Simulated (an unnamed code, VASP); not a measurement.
Two plane-wave programs on Hf

```
Hf
1.0
     3.28286    0.00000    0.00000
    -1.64143    2.84304    0.00000
     0.00000    0.00000   10.49959
Hf
4
Direct
  0.00000 0.00000 0.00000
  0.00000 0.00000 0.50000
  0.33333 0.66667 0.25000
  0.66667 0.33333 0.75000
```

Alike in both runs: task single point; functional PBE; k mesh 15 × 15 × 4; occupations fermi-dirac, width 0.1 eV; no spin polarisation.

|  | VASP | unnamed code |
| --- | --- | --- |
| version | VASP 6.6.1 | unnamed code |
| potentials or method | VASP PAW PBE potentials, release 64 (Hf_pv) | plane waves (420 eV) with PAW, scalar-relativistic |
| plane-wave cutoff (eV) | 520 | 420 |
| valence electrons in the cell | 40 | 104 |

```csv
,VASP,unnamed code,unnamed code less VASP
pressure (GPa),-7.5,-7.1,+0.41
```

With one functional, cell and mesh, what is left measures potentials, basis and numerics. VASP's potentials hold 40 valence electrons a cell and the unnamed code's 104, so a difference there can come from the potentials and not from the codes.

Spin-orbit coupling is off throughout.
